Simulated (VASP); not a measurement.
A run of VASP 6.6.1 is set up as follows.

File INCAR:

```
  PREC = Accurate
  ENCUT = 600
  EDIFF = 1E-6
  ISMEAR = 0
  SIGMA = 0.1
  LREAL = False
  LASPH = True
  NELM = 120
  ALGO = Normal
  ISIF = 2
  LWAVE = False
  LCHARG = True
  GGA = PE
  LELF = True
  LVHAR = True
  NBANDS = 26
  GGA_COMPAT = False
```

Contents of KPOINTS:

```
Automatic mesh
0
Gamma
  6 6 6
```

POSCAR

```
C
1.0
   -2.2379346184      2.2379346184      2.2379346184
    2.2379346184     -2.2379346184      2.2379346184
    2.2379346184      2.2379346184     -2.2379346184
C
8
Direct
    0.6876781139      0.6876781139      0.6876781139
    0.5000000000      0.0000000000      0.8123218861
    0.8123218861      0.5000000000      0.0000000000
    0.0000000000      0.8123218861      0.5000000000
    0.3123218861      0.3123218861      0.3123218861
    0.5000000000      0.0000000000      0.1876781139
    0.1876781139      0.5000000000      0.0000000000
    0.0000000000      0.1876781139      0.5000000000
```

Potentials or basis: VASP PAW PBE potentials, release 64 (C).

Launch:

```sh
$ cat potpaw_PBE.64/C/POTCAR > POTCAR
$ mpirun -np 1 vasp_std > vasp.out
```

Question: What does it give for the band gap on the k mesh?

Answer: 2.47 eV.

Question: Estimate the largest force.

Answer: 0.047 eV/Å.

Question: What does it give for the pressure?

Answer: 0.2 GPa.

Forces on the atoms (eV/Å):
```
C    0.027  0.027  0.027
C   -0.027 -0.027  0.027
C    0.027 -0.027 -0.027
C   -0.027  0.027 -0.027
C   -0.027 -0.027 -0.027
C    0.027  0.027 -0.027
C   -0.027  0.027  0.027
C    0.027 -0.027  0.027
```

A k mesh can miss the band edges.

Time and hardware: the PBE single point behind this (8 atoms in its input) needed 35 s on one MPI rank of Intel Xeon 8481C. The host was shared with other jobs.
